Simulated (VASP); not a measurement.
# Na (P-1) in VASP: notebook

The runs below take Na through single point, with LDA.

Program: VASP 6.6.1. These are calculated values, not measurements. Logs are shortened: lines on timing, memory, paths and dates and some standing lists are left out, and cuts for length are marked.

## Step 1: The cell of the first run

The typed cell holds 2 atoms: a = 3.621 Å, b = 3.621 Å, c = 5.898 Å, α = 90.00°, β = 90.00°, γ = 120.00°.

## Step 2: Single point, LDA (atoms displaced along several vibrational modes)

File INCAR:

```
SYSTEM = Na
ALGO = Fast ; EDIFF = 1E-6
ENCUT = 520 ; GGA = CA
ISIF = 2 ; ISMEAR = 0
LASPH = .TRUE. ; LCHARG = .FALSE.
LREAL = .FALSE. ; LWAVE = .FALSE.
NBANDS = 14 ; NELM = 80
PREC = Accurate ; SIGMA = 0.15
```

File KPOINTS:

```
k-points
0
G
  15 15 8
  0 0 0
```

File POSCAR:

```
Na
1.0
    3.6209798977      0.0000000000      0.0000000000
   -1.8104899489      3.1358605780      0.0000000000
    0.0000000000      0.0000000000      5.8981745703
Na
2
Direct
    0.1400154968      0.6666666667      0.2253652595
    0.8599845032      0.3333333333      0.7746347405
```

Potentials or basis: VASP PAW LDA potentials, release 64 (Na_pv).

Started as:

```bash
$ cat potpaw_LDA.64/Na_pv/POTCAR > POTCAR
$ mpirun -np 1 vasp_std > vasp.out
```

OUTCAR:

```text
SYSTEM = Na
   EDIFF = 1E-6
   ENCUT = 520
   GGA = CA
   ISIF = 2
   ISMEAR = 0
   LASPH = .TRUE.
   LREAL = .FALSE.
   NELM = 80
   PREC = Accurate

 ion  position               nearest neighbor table
   1  0.140  0.667  0.225-
   2  0.860  0.333  0.775-

  LATTYP: Found a hexagonal cell.
 ALAT       =     3.6209798977
 C/A-ratio  =     1.6288890679

  Lattice vectors:

 A1 = (   3.6209798977,   0.0000000000,   0.0000000000)
 A2 = (  -1.8104899489,   3.1358605780,   0.0000000000)
 A3 = (   0.0000000000,   0.0000000000,   5.8981745703)

Analysis of symmetry for initial positions (statically):
=====================================================================
 Subroutine PRICEL returns:
 Original cell was already a primitive cell.

 Routine SETGRP: Setting up the symmetry group for a
 hexagonal supercell.

 Subroutine GETGRP returns: Found  2 space group operations
 (whereof  2 operations were pure point group operations)
 out of a pool of 24 trial point group operations.

The static configuration has the point symmetry S_2 .

Analysis of symmetry for dynamics (positions and initial velocities):
=====================================================================
 Subroutine PRICEL returns:
 Original cell was already a primitive cell.

 Routine SETGRP: Setting up the symmetry group for a
 hexagonal supercell.

 Subroutine GETGRP returns: Found  2 space group operations
 (whereof  2 operations were pure point group operations)
 out of a pool of 24 trial point group operations.

The dynamic configuration has the point symmetry S_2 .

 Subroutine INISYM returns: Found  2 space group operations
 (whereof  2 operations are pure point group operations),
 and found     1 'primitive' translations

----------------------------------------------------------------------------------------

                                     Primitive cell

  volume of cell :      66.9731

  direct lattice vectors                    reciprocal lattice vectors
     3.620979898  0.000000000  0.000000000     0.276168338  0.159445864  0.000000000
    -1.810489949  3.135860578  0.000000000     0.000000000  0.318891728  0.000000000
     0.000000000  0.000000000  5.898174570     0.000000000  0.000000000  0.169543981

  length of vectors
     3.620979898  3.620979898  5.898174570     0.318891728  0.318891728  0.169543981

  position of ions in fractional coordinates (direct lattice)
     0.140015497  0.666666667  0.225365260
     0.859984503  0.333333333  0.774634740

  ion indices of the primitive-cell ions
   primitive index   ion index
                 1           1
                 2           2

----------------------------------------------------------------------------------------

 KPOINTS: k-points

Automatic generation of k-mesh.
 Grid dimensions read from file:
 generate k-points for:   15   15    8

 Generating k-lattice:

  Cartesian coordinates                     Fractional coordinates (reciprocal lattice)
     0.018411223  0.010629724  0.000000000     0.066666667 -0.000000000  0.000000000
     0.000000000  0.021259449  0.000000000     0.000000000  0.066666667  0.000000000
     0.000000000  0.000000000  0.021192998     0.000000000  0.000000000  0.125000000

  Length of vectors
     0.021259449  0.021259449  0.021192998

  Shift w.r.t. Gamma in fractional coordinates (k-lattice)
     0.000000000  0.000000000  0.000000000

 Subroutine IBZKPT returns following result:
 ===========================================

 Found    901 irreducible k-points:

 Following reciprocal coordinates:
            Coordinates               Weight
  0.000000  0.000000  0.000000      1.000000
  0.066667  0.000000  0.000000      2.000000
  0.000000  0.066667  0.000000      2.000000
 -0.066667  0.066667  0.000000      2.000000
  0.133333  0.000000  0.000000      2.000000
  0.000000  0.133333  0.000000      2.000000
[... 16 lines left out ...]
  0.066667  0.066667  0.000000      2.000000
 -0.066667  0.133333  0.000000      2.000000
 [... further k-points ...]
   k-points           NKPTS =    901   k-points in BZ     NKDIM =    901   number of bands    NBANDS=     14
   number of dos      NEDOS =    301   number of ions     NIONS =      2
   total plane-waves  NPLWV =  37632
   dimension x,y,z NGX =    28 NGY =   28 NGZ =   48
   dimension x,y,z NGXF=    56 NGYF=   56 NGZF=   96
   ions per type =               2
   NGX,Y,Z   is equivalent  to a cutoff of  12.86, 12.86, 13.53 a.u.
   NGXF,Y,Z  is equivalent  to a cutoff of  25.71, 25.71, 27.06 a.u.
 SYSTEM =  Na
   PREC   = accura    normal or accurate (medium, high low for compatibility)
   ISTART =      0    job   : 0-new  1-cont  2-samecut
   ICHARG =      2    charge: 1-file 2-atom 10-const
   ISPIN  =      1    spin polarized calculation?
   LNONCOLLINEAR =      F non collinear calculations
   LSORBIT =      F    spin-orbit coupling
   LASPH  =      T    aspherical Exc in radial PAW
   ENCUT  =  520.0 eV  38.22 Ry    6.18 a.u.   6.73  6.73 10.97*2*pi/ulx,y,z
   NELM   =     80;   NELMIN=  2; NELMDL= -5     # of ELM steps
   EDIFF  = 0.1E-05   stopping-criterion for ELM
   LREAL  =      F    real-space projection
   EDIFFG = 0.1E-04   stopping-criterion for IOM
   NSW    =      0    number of steps for IOM
   IBRION =     -1    ionic relax: 0-MD 1-quasi-New 2-CG
   NFREE  =      0    steps in history (QN), initial steepest desc. (CG)
   ISIF   =      2    stress and relaxation
   ISYM   =      2    0-nonsym 1-usesym 2-fastsym
   POTIM  = 0.5000    time-step for ionic-motion
   TEBEG  =    0.0;   TEEND  =   0.0 temperature during run
   PSTRESS=    0.0 pullay stress
   NELECT =      14.0000    total number of electrons
   NUPDOWN=      -1.0000    fix difference up-down
   EMIN   =  10.00;   EMAX   =-10.00  energy-range for DOS
   EFERMI =   0.00;   METHOD = LEGACY
   ISMEAR =     0;   SIGMA  =   0.15  broadening in eV -4-tet -1-fermi 0-gaus
   EFERMI_NEDOS =   21; number of points for ismear=-14 and -15
   IALGO  =     68    algorithm
   IMIX   =      4    mixing-type and parameters
     AMIX     =   0.40;   BMIX     =  1.00
     AMIX_MAG =   1.60;   BMIX_MAG =  1.00
  volume/ion in A,a.u.               =      33.49       225.98
  Fermi-wavevector in a.u.,A,eV,Ry     =   0.971592  1.836043 12.843783  0.943991
  Thomas-Fermi vector in A             =   2.101822
   LORBIT       =      0    0 simple, 1 ext, 2 COOP (PROOUT), +10 PAW based schemes
   GGA     = CA    functional components
   LHFCALC =     F    Hartree Fock is set to
   AEXX    =    0.0000 exact exchange contribution
   IVDW    =     0    specifies the selected vdW correction
   LEPSILON=     F    determine dielectric tensor
   LRPA    =     F    only Hartree local field effects (RPA)
 non-spin polarized calculation
 RMM-DIIS sequential band-by-band and
 Gauss-broadening in eV      SIGMA  =   0.15
  energy-cutoff  :      520.00
  volume of cell :       66.97
 maximum number of plane-waves:      1834
   NGX = 13   NGY = 13   NGZ = 21

 number of electron      14.0000001 magnetization

 Free energy of the ion-electron system (eV)
  ---------------------------------------------------
  ext. energy  EPLUGINS =         0.00000000
  ---------------------------------------------------
  free energy    TOTEN  =        -2.77876086 eV

  energy without entropy =       -2.76754991  energy(sigma->0) =       -2.77315539

 E-fermi :   0.4717     XC(G=0):  -7.0070

 val. band max:        0.4670785874   @ k =   0.4000  -0.4667  -0.3750
 cond. band min:       0.4789247434   @ k =  -0.2667  -0.2667   0.2500
 fundamental gap:      0.0118461560
 Fermi energy:         0.4716777551

 k-point     1 :       0.0000    0.0000    0.0000
  band No.  band energies     occupation
      1     -24.6046      2.00000
      2     -24.4961      2.00000
      3     -24.4932      2.00000
      4     -24.4922      2.00000
      5     -24.4799      2.00000
      6     -24.4777      2.00000
      7      -3.0460      2.00000
      8       1.0885      0.00000
      9       1.5106      0.00000
     10      10.7613      0.00000
     11      11.0386      0.00000
     12      11.2286      0.00000
     13      11.4880      0.00000
     14      11.5802      0.00000

 k-point     2 :       0.0667    0.0000    0.0000
  band No.  band energies     occupation
      1     -24.6041      2.00000
      2     -24.4980      2.00000
      3     -24.4939      2.00000
      4     -24.4928      2.00000
      5     -24.4807      2.00000
      6     -24.4779      2.00000
      7      -2.9754      2.00000
      8       1.1497      0.00000
      9       1.5795      0.00000
     10       9.6151      0.00000
     11      10.3362      0.00000
     12      10.6543      0.00000
     13      12.0905      0.00000
     14      12.2602      0.00000

 k-point     3 :       0.0000    0.0667    0.0000
  band No.  band energies     occupation
      1     -24.6041      2.00000
      2     -24.4982      2.00000
      3     -24.4940      2.00000
      4     -24.4927      2.00000
      5     -24.4804      2.00000
      6     -24.4779      2.00000
      7      -2.9754      2.00000
      8       1.1497      0.00000
      9       1.5793      0.00000
     10       9.6428      0.00000
     11      10.3178      0.00000
     12      10.6479      0.00000
     13      12.0987      0.00000
     14      12.3166      0.00000
[... 324 lines left out ...]
 k-point    23 :       0.0667    0.0667    0.0000
  band No.  band energies     occupation
      1     -24.6032      2.00000
      2     -24.5024      2.00000
      3     -24.4959      2.00000
      4     -24.4933      2.00000
      5     -24.4811      2.00000
      6     -24.4785      2.00000
      7      -2.8344      2.00000
      8       1.2721      0.00000
      9       1.7153      0.00000
     10       8.6118      0.00000
     11       9.2663      0.00000
     12      10.9396      0.00000
     13      11.8176      0.00000
     14      12.1496      0.00000

 k-point    24 :      -0.0667    0.1333    0.0000
  band No.  band energies     occupation
      1     -24.6035      2.00000
      2     -24.4996      2.00000
      3     -24.4967      2.00000
      4     -24.4937      2.00000
      5     -24.4828      2.00000
      6     -24.4779      2.00000
      7      -2.8345      2.00000
      8       1.2725      0.00000
      9       1.7173      0.00000
     10       8.6775      0.00000
     11       9.0004      0.00000
     12      11.3977      0.00000
     13      11.5148      0.00000
     14      12.2570      0.00000

 [... further k-points ...]

------------------------ aborting loop because EDIFF is reached ----------------------------------------

  FORCE on cell =-STRESS in cart. coord.  units (eV):
  Direction    XX          YY          ZZ          XY          YZ          ZX
  --------------------------------------------------------------------------------------
  -------------------------------------------------------------------------------------
  Total       -0.2316285      0.0771837      0.7293119      0.1699379      0.2307605      0.0866898
  in kB       -5.5411784      1.8464412     17.4471072      4.0653730      5.5204133      2.0738535
  external PRESSURE =       4.5841233 kB  Pullay stress =       0.0000000 kB

 VOLUME and BASIS-vectors are now :
 -----------------------------------------------------------------------------
  energy-cutoff  :      520.00
  volume of cell :       66.97
      direct lattice vectors                 reciprocal lattice vectors
     3.620979898  0.000000000  0.000000000     0.276168338  0.159445864  0.000000000
    -1.810489949  3.135860578  0.000000000     0.000000000  0.318891728  0.000000000
     0.000000000  0.000000000  5.898174570     0.000000000  0.000000000  0.169543981

 POSITION                                       TOTAL-FORCE (eV/Angst)
 -----------------------------------------------------------------------------------
     -0.70000      2.09057      1.32924         0.066912      0.178832      0.346768
      2.51049      1.04529      4.56893        -0.066912     -0.178832     -0.346768
 -----------------------------------------------------------------------------------
    total drift:                                0.000000     -0.000000      0.000000

  FREE ENERGIE OF THE ION-ELECTRON SYSTEM (eV)
  ---------------------------------------------------
  free  energy   TOTEN  =        -2.7787608650 eV

  energy  without entropy=       -2.7675499127  energy(sigma->0) =       -2.77315539
```

Wall time 21 min (1 thread of Intel Xeon 8259CL, shared host); peak memory 0.65 GiB.

Results:

| Quantity | Value |
| --- | --- |
| Free energy | -2.7788 eV |
| Pressure | 0.5 GPa |
| Largest force | 0.396 eV/Å |
| Band gap on the k mesh | zero (bands 7 and 8 overlap by 4.30 eV) |

Forces in eV/Å, atoms in the order of the input:
```
Na   0.067  0.179  0.347
Na  -0.067 -0.179 -0.347
```

Levels at points of the mesh, in eV from the Fermi level:
```
           k point  band 5  band 6  band 7  band 8  band 9  band 10
(0.00, 0.00, 0.00)  -24.95  -24.95   -3.52    0.62    1.04    10.29
(0.00, 0.00, 0.50)  -24.96  -24.95   -2.58   -2.20    5.83     5.87
```

Caveat: the cell differs from its parent crystal (atoms displaced along several vibrational modes).

(Part 1 of 2 ends here.)

The gap in the log of VASP goes by the Fermi energy; the results here count the filled bands.